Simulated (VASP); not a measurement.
# CoSi2 (I4/mmm) in VASP: further runs

CoSi2 is run at these levels: PBEsol; tasks: single point.

Everything below comes from runs of VASP 6.6.1. Logs are shortened: lines on timing, memory, paths and dates and some standing lists are left out, and cuts for length are marked.

**1. The cell of the first run**

It takes space group I4/mmm (No. 139, tetragonal). The conventional cell has a = 3.715 Å, b = 3.715 Å, c = 5.472 Å, α = 90.00°, β = 90.00°, γ = 90.00°. Co (site symmetry 4/mmm) has 8 Si at 2.31 Å within 3.0 Å. Si (site symmetry -4m2) has 4 Co at 2.31 Å and 6 Si at 2.63 to 2.74 Å within 3.0 Å.

**2. Single point, PBEsol (uniaxial strain along c: +3.0 %, then relaxed in part)**

INCAR reads:

```
ALGO     = Normal         # electronic algorithm
EDIFF    = 1E-6           # SCF threshold, eV
ENCUT    = 520            # plane-wave cutoff, eV
GGA      = PS             # functional
ISIF     = 2              # what is computed and relaxed
ISMEAR   = 0              # smearing method
LASPH    = T              # aspherical terms in the spheres
LCHARG   = F              # write CHGCAR
LREAL    = F              # projectors in reciprocal space
LWAVE    = F              # write WAVECAR
NBANDS   = 26             # bands
NELM     = 60             # most SCF steps
PREC     = Accurate       # precision mode
SIGMA    = 0.1            # smearing width, eV
```

KPOINTS reads:

```
k-points
0
Gamma
  10 10 8
```

POSCAR reads:

```
CoSi2
1.0
    2.6268953862      2.6268953862      0.0000000000
   -2.6268953862      2.6268953862      0.0000000000
    0.0000000000      0.0000000000      5.4718831702
Co Si
2 4
Direct
    0.0000000000      0.0000000000      0.0000000000
    0.5000000000      0.5000000000      0.5000000000
    0.0000000000      0.5000000000      0.7500000000
    0.5000000000      0.0000000000      0.7500000000
    0.5000000000      0.0000000000      0.2500000000
    0.0000000000      0.5000000000      0.2500000000
```

Potentials or basis: VASP PAW PBE potentials, release 64 (Co, Si).

Launch:

```
> cat potpaw_PBE.64/Co/POTCAR potpaw_PBE.64/Si/POTCAR > POTCAR
> mpirun -np 1 vasp_std > vasp.out
```

OUTCAR:

```text
EDIFF = 1E-6
   ENCUT = 520
   GGA = PS
   ISIF = 2
   ISMEAR = 0
   LASPH = T
   LREAL = F
   NELM = 60
   PREC = Accurate

 ion  position               nearest neighbor table
   1  0.000  0.000  0.000-   3 2.31   4 2.31   5 2.31   6 2.31   3 2.31   6 2.31   4 2.31   5 2.31

   2  0.500  0.500  0.500-   3 2.31   4 2.31   5 2.31   6 2.31   4 2.31   5 2.31   3 2.31   6 2.31

   3  0.000  0.500  0.750-   1 2.31   2 2.31   1 2.31   2 2.31   4 2.63   4 2.63   4 2.63   4 2.63
                             6 2.74   6 2.74
   4  0.500  0.000  0.750-   1 2.31   2 2.31   2 2.31   1 2.31   3 2.63   3 2.63   3 2.63   3 2.63
                             5 2.74   5 2.74
   5  0.500  0.000  0.250-   1 2.31   2 2.31   2 2.31   1 2.31   6 2.63   6 2.63   6 2.63   6 2.63
                             4 2.74   4 2.74
   6  0.000  0.500  0.250-   1 2.31   2 2.31   1 2.31   2 2.31   5 2.63   5 2.63   5 2.63   5 2.63
                             3 2.74   3 2.74

  LATTYP: Found a simple tetragonal cell.
 ALAT       =     3.7149910821
 C/A-ratio  =     1.4729195977

  Lattice vectors:

 A1 = (   2.6268953862,   2.6268953862,   0.0000000000)
 A2 = (  -2.6268953862,   2.6268953862,   0.0000000000)
 A3 = (   0.0000000000,   0.0000000000,   5.4718831702)

Analysis of symmetry for initial positions (statically):
=====================================================================
 Subroutine PRICEL returns following result:

  LATTYP: Found a body centered tetragonal cell.
 ALAT       =     3.7149910821
 C/A-ratio  =     1.4729195977

  Lattice vectors:

 A1 = (   2.6268953862,   0.0000000000,  -2.7359415851)
 A2 = (  -2.6268953862,   0.0000000000,  -2.7359415851)
 A3 = (   0.0000000000,   2.6268953862,   2.7359415851)

   2 primitive cells build up your supercell.

 Routine SETGRP: Setting up the symmetry group for a
 simple tetragonal supercell.

 Subroutine GETGRP returns: Found 16 space group operations
 (whereof 16 operations were pure point group operations)
 out of a pool of 16 trial point group operations.

The static configuration has the point symmetry D_4h.

Analysis of symmetry for dynamics (positions and initial velocities):
=====================================================================
 Subroutine PRICEL returns following result:

  LATTYP: Found a body centered tetragonal cell.
 ALAT       =     3.7149910821
 C/A-ratio  =     1.4729195977

  Lattice vectors:

 A1 = (   2.6268953862,   0.0000000000,  -2.7359415851)
 A2 = (  -2.6268953862,   0.0000000000,  -2.7359415851)
 A3 = (   0.0000000000,   2.6268953862,   2.7359415851)

   2 primitive cells build up your supercell.

 Routine SETGRP: Setting up the symmetry group for a
 simple tetragonal supercell.

 Subroutine GETGRP returns: Found 16 space group operations
 (whereof 16 operations were pure point group operations)
 out of a pool of 16 trial point group operations.

The dynamic configuration has the point symmetry D_4h.

 Subroutine INISYM returns: Found 16 space group operations
 (whereof 16 operations are pure point group operations),
 and found     2 'primitive' translations

----------------------------------------------------------------------------------------

                                     Primitive cell

  volume of cell :      37.7592

  direct lattice vectors                    reciprocal lattice vectors
     2.626895386  0.000000000 -2.735941585     0.190338756  0.190338756 -0.182752440
    -2.626895386  0.000000000 -2.735941585    -0.190338756  0.190338756 -0.182752440
     0.000000000  2.626895386  2.735941585     0.000000000  0.380677512  0.000000000

  length of vectors
     3.792882245  3.792882245  3.792882245     0.325355403  0.325355403  0.380677512

  position of ions in fractional coordinates (direct lattice)
     0.000000000  0.000000000  0.000000000
     0.250000000  0.750000000  0.500000000
     0.750000000  0.250000000  0.500000000

  ion indices of the primitive-cell ions
   primitive index   ion index
                 1           1
                 2           3
                 3           4

----------------------------------------------------------------------------------------

 KPOINTS: k-points

Automatic generation of k-mesh.
 Grid dimensions read from file:
 generate k-points for:   10   10    8

 Generating k-lattice:

  Cartesian coordinates                     Fractional coordinates (reciprocal lattice)
     0.019033876  0.019033876  0.000000000     0.100000000  0.000000000  0.000000000
    -0.019033876  0.019033876  0.000000000     0.000000000  0.100000000  0.000000000
     0.000000000  0.000000000  0.022844055     0.000000000  0.000000000  0.125000000

  Length of vectors
     0.026917965  0.026917965  0.022844055

  Shift w.r.t. Gamma in fractional coordinates (k-lattice)
     0.000000000  0.000000000  0.000000000

 Subroutine IBZKPT returns following result:
 ===========================================

 Found    105 irreducible k-points:

 Following reciprocal coordinates:
            Coordinates               Weight
  0.000000  0.000000  0.000000      1.000000
  0.100000  0.000000  0.000000      4.000000
  0.200000  0.000000  0.000000      4.000000
  0.300000  0.000000  0.000000      4.000000
  0.400000  0.000000  0.000000      4.000000
  0.500000  0.000000  0.000000      2.000000
[... 16 lines left out ...]
  0.100000  0.000000  0.125000      8.000000
  0.200000  0.000000  0.125000      8.000000
 [... further k-points ...]
   k-points           NKPTS =    105   k-points in BZ     NKDIM =    105   number of bands    NBANDS=     26
   number of dos      NEDOS =    301   number of ions     NIONS =      6
   total plane-waves  NPLWV =  32928
   dimension x,y,z NGX =    28 NGY =   28 NGZ =   42
   dimension x,y,z NGXF=    56 NGYF=   56 NGZF=   84
   ions per type =               2   4
   NGX,Y,Z   is equivalent  to a cutoff of  12.53, 12.53, 12.76 a.u.
   NGXF,Y,Z  is equivalent  to a cutoff of  25.06, 25.06, 25.52 a.u.
 SYSTEM =  unknown system
   PREC   = accura    normal or accurate (medium, high low for compatibility)
   ISTART =      0    job   : 0-new  1-cont  2-samecut
   ICHARG =      2    charge: 1-file 2-atom 10-const
   ISPIN  =      1    spin polarized calculation?
   LNONCOLLINEAR =      F non collinear calculations
   LSORBIT =      F    spin-orbit coupling
   LASPH  =      T    aspherical Exc in radial PAW
   ENCUT  =  520.0 eV  38.22 Ry    6.18 a.u.   6.91  6.91 10.17*2*pi/ulx,y,z
   NELM   =     60;   NELMIN=  2; NELMDL= -5     # of ELM steps
   EDIFF  = 0.1E-05   stopping-criterion for ELM
   LREAL  =      F    real-space projection
   EDIFFG = 0.1E-04   stopping-criterion for IOM
   NSW    =      0    number of steps for IOM
   IBRION =     -1    ionic relax: 0-MD 1-quasi-New 2-CG
   NFREE  =      0    steps in history (QN), initial steepest desc. (CG)
   ISIF   =      2    stress and relaxation
   ISYM   =      2    0-nonsym 1-usesym 2-fastsym
   POTIM  = 0.5000    time-step for ionic-motion
   TEBEG  =    0.0;   TEEND  =   0.0 temperature during run
   PSTRESS=    0.0 pullay stress
   NELECT =      34.0000    total number of electrons
   NUPDOWN=      -1.0000    fix difference up-down
   EMIN   =  10.00;   EMAX   =-10.00  energy-range for DOS
   EFERMI =   0.00;   METHOD = LEGACY
   ISMEAR =     0;   SIGMA  =   0.10  broadening in eV -4-tet -1-fermi 0-gaus
   EFERMI_NEDOS =   21; number of points for ismear=-14 and -15
   IALGO  =     38    algorithm
   IMIX   =      4    mixing-type and parameters
     AMIX     =   0.40;   BMIX     =  1.00
     AMIX_MAG =   1.60;   BMIX_MAG =  1.00
  volume/ion in A,a.u.               =      12.59        84.94
  Fermi-wavevector in a.u.,A,eV,Ry     =   1.254730  2.371096 21.420303  1.574348
  Thomas-Fermi vector in A             =   2.388521
   LORBIT       =      0    0 simple, 1 ext, 2 COOP (PROOUT), +10 PAW based schemes
   GGA     = PS    functional components
   LHFCALC =     F    Hartree Fock is set to
   AEXX    =    0.0000 exact exchange contribution
   IVDW    =     0    specifies the selected vdW correction
   LEPSILON=     F    determine dielectric tensor
   LRPA    =     F    only Hartree local field effects (RPA)
 non-spin polarized calculation
 Gauss-broadening in eV      SIGMA  =   0.10
  energy-cutoff  :      520.00
  volume of cell :       75.52
 maximum number of plane-waves:      2060
 NGX is ok and might be reduce to    28
   NGX = 13   NGY = 13   NGZ = 21

 number of electron      33.9999990 magnetization

 Free energy of the ion-electron system (eV)
  ---------------------------------------------------
  ext. energy  EPLUGINS =         0.00000000
  ---------------------------------------------------
  free energy    TOTEN  =       -41.94606206 eV

  energy without entropy =      -41.93733015  energy(sigma->0) =      -41.94169611

 E-fermi :  10.2241     XC(G=0): -11.9344

 val. band max:       10.2213285448   @ k =   0.2000   0.1000   0.1250
 cond. band min:      10.2440374279   @ k =   0.3000   0.3000   0.3750
 fundamental gap:      0.0227088830
 Fermi energy:        10.2241423841

 k-point     1 :       0.0000    0.0000    0.0000
  band No.  band energies     occupation
      1      -3.0312      2.00000
      2       0.7292      2.00000
      3       2.9019      2.00000
      4       4.0951      2.00000
      5       6.0119      2.00000
      6       6.0119      2.00000
[... 18 lines left out ...]
     25      15.0523      0.00000
     26      16.4487      0.00000

 k-point     2 :       0.1000    0.0000    0.0000
  band No.  band energies     occupation
      1      -2.9254      2.00000
      2       0.8123      2.00000
      3       3.0023      2.00000
      4       3.7765      2.00000
      5       5.7668      2.00000
      6       6.0672      2.00000
[... 18 lines left out ...]
     25      15.2700      0.00000
[... 608 lines left out ...]
     25      15.7441      0.00000
     26      15.8784      0.00000

 k-point    24 :       0.2000    0.0000    0.1250
  band No.  band energies     occupation
      1      -2.5352      2.00000
      2       0.6568      2.00000
      3       2.9393      2.00000
      4       3.7998      2.00000
      5       4.9748      2.00000
      6       6.2297      2.00000
[... 18 lines left out ...]
     25      15.6859      0.00000
     26      16.2677      0.00000

 [... further k-points ...]

------------------------ aborting loop because EDIFF is reached ----------------------------------------

  FORCE on cell =-STRESS in cart. coord.  units (eV):
  Direction    XX          YY          ZZ          XY          YZ          ZX
  --------------------------------------------------------------------------------------
  -------------------------------------------------------------------------------------
  Total        0.0708686      0.0708686     -1.8243810      0.0000000      0.0000000      0.0000000
  in kB        1.5035301      1.5035301    -38.7055949      0.0000000      0.0000000      0.0000000
  external PRESSURE =     -11.8995115 kB  Pullay stress =       0.0000000 kB

 VOLUME and BASIS-vectors are now :
 -----------------------------------------------------------------------------
  energy-cutoff  :      520.00
  volume of cell :       75.52
      direct lattice vectors                 reciprocal lattice vectors
     2.626895386  2.626895386  0.000000000     0.190338756  0.190338756  0.000000000
    -2.626895386  2.626895386  0.000000000    -0.190338756  0.190338756  0.000000000
     0.000000000  0.000000000  5.471883170     0.000000000  0.000000000  0.182752440

 POSITION                                       TOTAL-FORCE (eV/Angst)
 -----------------------------------------------------------------------------------
      0.00000      0.00000      0.00000         0.000000      0.000000      0.000000
      0.00000      2.62690      2.73594        -0.000000     -0.000000     -0.000000
     -1.31345      1.31345      4.10391         0.000000     -0.000000     -0.000000
      1.31345      1.31345      4.10391         0.000000     -0.000000      0.000000
      1.31345      1.31345      1.36797         0.000000     -0.000000     -0.000000
     -1.31345      1.31345      1.36797         0.000000     -0.000000      0.000000
 -----------------------------------------------------------------------------------
    total drift:                               -0.000000      0.000000      0.000000

  FREE ENERGIE OF THE ION-ELECTRON SYSTEM (eV)
  ---------------------------------------------------
  free  energy   TOTEN  =       -41.9460620601 eV

  energy  without entropy=      -41.9373301505  energy(sigma->0) =      -41.94169611
```

Run time: 2 min. Hardware: 1 thread of AMD EPYC 9R45 (Zen 5), shared host; peak memory 0.26 GiB.

Results:

| Quantity | Value |
| --- | --- |
| Free energy | -41.9461 eV |
| Pressure | -1.2 GPa |
| Band gap on the k mesh | zero (bands 17 and 18 overlap by 3.34 eV) |

Levels at points of the mesh, in eV from the Fermi level:
| k point | band 15 | band 16 | band 17 | band 18 | band 19 | band 20 |
| --- | --- | --- | --- | --- | --- | --- |
| (0.00, 0.00, 0.00) | -1.33 | 0.98 | 1.85 | 3.01 | 3.12 | 3.32 |
| (0.50, 0.00, 0.00) | -1.25 | -1.25 | 0.42 | 0.42 | 2.77 | 2.77 |
| (0.50, 0.50, 0.00) | -1.88 | -1.88 | -1.36 | -1.36 | 1.56 | 1.56 |
| (0.00, 0.00, 0.50) | -0.29 | -0.29 | -0.29 | -0.29 | 1.65 | 1.65 |
| (0.50, 0.00, 0.50) | -0.64 | -0.64 | -0.32 | -0.32 | 2.75 | 2.75 |
| (0.50, 0.50, 0.50) | -1.42 | -1.42 | -0.77 | -0.77 | 3.54 | 3.54 |

Caveat: the cell differs from its parent crystal (uniaxial strain along c: +3.0 %, then relaxed in part); the PAW data sets were made with another functional, which shifts forces and pressure a little; the run has no spin polarisation.

**3. Single point, PBEsol (uniaxial strain along c: +4.5 %, then relaxed in part)**

INCAR reads:

```
SYSTEM = CoSi2
ALGO = Normal ; EDIFF = 1E-7
ENCUT = 520 ; GGA = PS
ISIF = 2 ; ISMEAR = 0
LASPH = .TRUE. ; LCHARG = .FALSE.
LREAL = .FALSE. ; LWAVE = .FALSE.
NBANDS = 26 ; NELM = 100
PREC = Accurate ; SIGMA = 0.1
```

KPOINTS reads:

```
k-points
0
G
  10 10 8
  0 0 0
```

POSCAR, as its differences from that of step 2:

```diff
@@ -2,5 +2,5 @@
 1.0
-    2.6268953862      2.6268953862      0.0000000000
-   -2.6268953862      2.6268953862      0.0000000000
-    0.0000000000      0.0000000000      5.4718831702
+    2.6129358189      2.6129358189      0.0000000000
+   -2.6129358189      2.6129358189      0.0000000000
+    0.0000000000      0.0000000000      5.5515707892
 Co Si
```

Potentials or basis: VASP PAW PBE potentials, release 64 (Co, Si).

Launch:

```
> cat potpaw_PBE.64/Co/POTCAR potpaw_PBE.64/Si/POTCAR > POTCAR
> mpirun -np 1 vasp_std > vasp.out
```

Wall time 2 min (1 thread of AMD EPYC 9R45 (Zen 5), shared host); peak memory 0.26 GiB.

The run converged. Its results:

* Free energy: -41.9128 eV
* Pressure: -1.8 GPa
* Band gap on the k mesh: zero (bands 17 and 18 overlap by 3.38 eV)

Stress tensor (GPa, compression positive):
```
 0.13  0.00  0.00
 0.00  0.13  0.00
 0.00  0.00 -5.64
```

Levels at points of the mesh, in eV from the Fermi level:
| k point | band 14 | band 15 | band 16 | band 17 | band 18 | band 19 | band 20 | band 21 |
| --- | --- | --- | --- | --- | --- | --- | --- | --- |
| (0.00, 0.00, 0.00) | -1.79 | -1.30 | 0.96 | 1.93 | 2.94 | 3.07 | 3.22 | 3.22 |
| (0.50, 0.00, 0.00) | -1.51 | -1.30 | -1.30 | 0.48 | 0.48 | 2.88 | 2.88 | 3.98 |
| (0.50, 0.50, 0.00) | -1.91 | -1.80 | -1.80 | -1.33 | -1.33 | 1.49 | 1.49 | 2.81 |
| (0.00, 0.00, 0.50) | -0.70 | -0.27 | -0.27 | -0.27 | -0.27 | 1.69 | 1.69 | 3.22 |
| (0.50, 0.00, 0.50) | -1.60 | -0.73 | -0.73 | -0.24 | -0.24 | 2.79 | 2.79 | 3.24 |
| (0.50, 0.50, 0.50) | -1.80 | -1.37 | -1.37 | -0.80 | -0.80 | 3.44 | 3.44 | 3.44 |

Caveat: the cell differs from its parent crystal (uniaxial strain along c: +4.5 %, then relaxed in part); the stress differs along the axes, from -6 to 0 GPa; the PAW data sets were made with another functional, which shifts forces and pressure a little; the run has no spin polarisation. Spin polarisation is off, so any magnetic state and its effect on volume and gap are missing.

**4. Single point, PBEsol (uniaxial strain along c: +3.0 %)**

INCAR reads:

```
SYSTEM = CoSi2
PREC = Accurate ; ENCUT = 520
EDIFF = 1E-7 ; ISMEAR = 0
SIGMA = 0.1 ; LREAL = .False.
LASPH = .True. ; NELM = 100
ALGO = Normal ; ISIF = 2
LWAVE = .False. ; LCHARG = .False.
GGA = PS ; NBANDS = 26
```

KPOINTS reads:

```
regular mesh
0
Gamma
  10 10 8
  0 0 0
```

POSCAR, as its differences from that of step 3:

```diff
@@ -2,5 +2,5 @@
 1.0
-    2.6129358189      2.6129358189      0.0000000000
-   -2.6129358189      2.6129358189      0.0000000000
-    0.0000000000      0.0000000000      5.5515707892
+    2.6363320614      2.6363320614      0.0000000000
+   -2.6363320614      2.6363320614      0.0000000000
+    0.0000000000      0.0000000000      5.4718831702
 Co Si
```

Launch:

```
> cat potpaw_PBE.64/Co/POTCAR potpaw_PBE.64/Si/POTCAR > POTCAR
> mpirun -np 1 vasp_std > vasp.out
```

Run time: 2 min. Hardware: 1 thread of AMD EPYC 9R45 (Zen 5), shared host; peak memory 0.26 GiB.

It converged, with:

| Quantity | Value |
| --- | --- |
| Free energy | -41.9440 eV |
| Pressure | -2.5 GPa |
| Band gap on the k mesh | zero (bands 17 and 18 overlap by 3.28 eV) |

Stress tensor (GPa, compression positive):
```
-1.34  0.00  0.00
 0.00 -1.34  0.00
 0.00  0.00 -4.94
```

Levels at points of the mesh, in eV from the Fermi level:
```
           k point  band 14  band 15  band 16  band 17  band 18  band 19  band 20  band 21
(0.00, 0.00, 0.00)    -1.84    -1.32     0.90     1.80     3.00     3.14     3.30     3.30
(0.50, 0.00, 0.00)    -1.53    -1.22    -1.22     0.41     0.41     2.73     2.73     4.07
(0.50, 0.50, 0.00)    -1.91    -1.87    -1.87    -1.35    -1.35     1.54     1.54     2.83
(0.00, 0.00, 0.50)    -0.52    -0.29    -0.29    -0.29    -0.29     1.59     1.59     3.22
(0.50, 0.00, 0.50)    -1.62    -0.62    -0.62    -0.33    -0.33     2.72     2.72     3.35
(0.50, 0.50, 0.50)    -1.87    -1.41    -1.41    -0.75    -0.75     3.52     3.52     3.52
```

Caveat: the cell differs from its parent crystal (uniaxial strain along c: +3.0 %); the PAW data sets were made with another functional, which shifts forces and pressure a little; the run has no spin polarisation. Spin polarisation is off, so any magnetic state and its effect on volume and gap are missing.

(Continued in part 2 of 2.)

The gap in the log of VASP goes by the Fermi energy; the results here count the filled bands.